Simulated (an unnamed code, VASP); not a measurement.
MgSe in VASP and in the unnamed code

File POSCAR:

```
MgSe
1.0
    0.0000000000      2.9735414862      3.0924831457
    2.9735414862      0.0000000000      3.0924831457
    2.9735414862      2.9735414862      0.0000000000
Mg Se
1 1
Direct
    0.0000000000      0.0000000000      0.0000000000
    0.2500000000      0.2500000000      0.2500000000
```

File INCAR.step1:

```
SYSTEM = MgSe
PREC = Accurate ; ENCUT = 660
ISMEAR = 0 ; SIGMA = 0.01
LREAL = .False. ; LASPH = .True.
NELM = 120 ; NBANDS = 11
GGA = PE ; ALGO = Normal
EDIFF = 1E-5 ; LWAVE = .True.
LCHARG = .False. ; GGA_COMPAT = .False.
```

The input INCAR.step2:

```
SYSTEM = MgSe
PREC = Accurate ; ENCUT = 660
EDIFF = 1E-6 ; ISMEAR = 0
SIGMA = 0.01 ; LREAL = .False.
LASPH = .True. ; NELM = 120
ALGO = Normal ; ISIF = 2
LWAVE = .False. ; LCHARG = .False.
METAGGA = R2SCAN ; LMIXTAU = .True.
NBANDS = 11 ; ISTART = 1
GGA_COMPAT = .False.
```

Contents of KPOINTS:

```
regular mesh
0
Gamma
  8 8 8
  0 0 0
```

Input for the unnamed code:

```yaml
crystal:
  lattice:
    - [0.0, 2.9735414862, 3.0924831457]
    - [2.9735414862, 0.0, 3.0924831457]
    - [2.9735414862, 2.9735414862, 0.0]
  atoms:
    - { symbol: Mg, position: [0.0, 0.0, 0.0] }
    - { symbol: Se, position: [0.25, 0.25, 0.25] }
kpoints:
  mp_grid: { grid: [8, 8, 8] }
  band_path:
    path:
      - [0.0, 0.0, 0.0]
      - [-0.5, -0.5, 0.0]
      - [-0.375, -0.375, 0.25]
      - [-0.375, 0.0, 0.375]
      - [0.0, 0.0, 0.5]
      - [-0.5, -0.25, 0.25]
    npoints: 1
hamiltonian:
  xc: r2scan
scf:
  occupations: { method: fixed }
  n_extra_bands: 4
output:
  forces: true
  stress: true
  eigenvalues: true
  write_density: true
  write_potential: true
  elf: true
  volumetric_format: npy
```

Change from the starting cell: uniaxial_z strain +4.0%.

Alike in both runs: task single point; functional r2SCAN; k mesh 8 × 8 × 8; no spin polarisation.

|  | VASP | unnamed code |
| --- | --- | --- |
| version | VASP 6.6.1 | unnamed code |
| potentials or method | VASP PAW PBE potentials, release 64 (Mg, Se) | plane waves, PAW |
| plane-wave cutoff (eV) | 660 | 500 |
| occupations | gaussian, width 0.01 eV | fixed |
| valence electrons in the cell | 8 | 26 |

|  | VASP | unnamed code | unnamed code less VASP |
| --- | --- | --- | --- |
| gap on the k mesh at the Fermi level (eV) | 3.09 | 3.11 | +0.017 |
| pressure (GPa) | -2.0 | -1.8 | +0.21 |
| traceless stress, the component that is largest in VASP (GPa) | -0.64 | -0.63 | +0.010 |

VASP's potentials were made for PBE, not for r2SCAN. VASP's potentials hold 8 valence electrons a cell and the unnamed code's 26, so a difference there can come from the potentials and not from the codes.

How long it took:

- unnamed code: 5.1 s of wall time on 2 threads of an AMD EPYC 7R13 (Zen 3), started by `dft run input.yaml --threads 2 --pin off --max-ram 29491MiB --backend cpu --events-out ev --progress --plain --runs-dir out`.

Each run was timed once on a shared host, so it is rough. A time includes anything else that the run computed. The unnamed code was a development build. These times show the scale of the cost.
